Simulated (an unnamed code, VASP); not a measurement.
**CO2 in VASP and in the unnamed code**

```
C O
1.0
    -1.95482    1.95482    2.96751
     1.95482   -1.95482    2.96751
     1.95482    1.95482   -2.96751
C O
2 4
Cartesian
  0.0000 0.0000 0.0000
  0.0000 1.9548 1.4838
  0.6543 0.9774 0.7419
  0.9774 2.6091 2.2256
  -0.9774 1.3005 2.2256
  -0.6543 2.9322 0.7419
```

Alike in both runs: task single point; functional r2SCAN; k mesh 8 × 8 × 8; occupations gaussian, width 0.02 eV; no spin polarisation.

```csv
,VASP,unnamed code
version,VASP 6.6.1,unnamed code
potentials or method,"VASP PAW PBE potentials, release 64 (C, O)","scalar-relativistic, plane waves, PAW"
plane-wave cutoff (eV),520,500
valence electrons in the cell,32,32
```

|  | VASP | unnamed code | unnamed code less VASP |
| --- | --- | --- | --- |
| gap on the k mesh at the Fermi level (eV) | 8.48 | 8.59 | +0.117 |
| least direct gap on the mesh (eV) | 8.88 | 8.97 | +0.091 |
| pressure (GPa) | 2.2 | 0.0 | -2.24 |
| traceless stress, the component that is largest in VASP (GPa) | -0.27 | -0.01 | +0.268 |
| rms of the force components (eV/Å) | 0.061 | 0.000 | -0.0606 |

VASP's potentials were made for PBE, not for r2SCAN. Atom by atom the forces differ by 0.061 eV/Å (rms over components).

Run times:

- unnamed code: 15 s of wall time on 1 thread of a virtual AMD Turin (Zen 5), started by `dft run input.yaml --threads 1 --pin off --max-ram 2560MiB --backend cpu --events-out ev --progress --plain --runs-dir out`.

Each run was timed once on a shared host, so it is rough. A run may also have computed things that aren't shown. The unnamed code was a development build. These times show the scale of the cost.
